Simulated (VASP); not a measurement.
A run of VASP 6.6.1 is set up as follows.

Contents of INCAR:

```
PREC = Accurate
ENCUT = 600
EDIFF = 1E-6
ISMEAR = -1
SIGMA = 0.02
LREAL = F
LASPH = T
NELM = 100
ALGO = Normal
ISIF = 3
LWAVE = F
LCHARG = F
GGA = PS
IBRION = 2
NSW = 70
EDIFFG = -0.005
```

File KPOINTS:

```
Automatic mesh
0
Gamma
  9 9 9
```

The input POSCAR:

```
HBr
1.0
    0.0000000000      2.8200000000      3.0315000000
    2.7775000000      0.0000000000      3.0315000000
    2.7775000000      2.8200000000      0.0000000000
H Br
1 1
Direct
    0.0000000000      0.0000000000      0.0000000000
    0.5000000000      0.5000000000      0.5000000000
```

Potentials or basis: VASP PAW PBE potentials, release 64 (H, Br).

The run is started by

```bash
$ cat potpaw_PBE.64/H/POTCAR potpaw_PBE.64/Br/POTCAR > POTCAR
$ mpirun -np 1 vasp_std > vasp.out
```

Q: Predict the relaxed cell.

A: a = 5.294 Å, b = 4.118 Å, c = 4.083 Å, α = 80.42°, β = 50.08°, γ = 49.50°.

Q: Predict the band gap on the k mesh.

A: 1.31 eV (least direct gap 1.60 eV).

Q: Estimate the space group after relaxing (to 0.1 Å).

A: I4/mmm (No. 139).

Q: Predict the relaxed volume.

A: 23.44 Å³/atom.

Final structure:
```yaml
crystal:
  lattice:
    - [0.00000, 3.72465, 3.76276]
    - [1.67244, 0.00000, 3.76276]
    - [1.67244, 3.72465, 0.00000]
  atoms:
    - { symbol: H, position: [0.00000, 0.00000, 0.00000] }
    - { symbol: Br, position: [0.50000, 0.50000, 0.50000] }
```

Caveat: a cell axis changed by over 15 % at a fixed basis, so the end point is rough; the PAW data sets were made with another functional, which shifts forces and pressure a little. A k mesh can miss the band edges.

Run time: the PBEsol cell relaxation behind this (2 atoms in its input) took 10 min on one MPI rank of Intel Xeon Platinum 8488C (Sapphire Rapids). The host was shared with other jobs, which can slow a run.
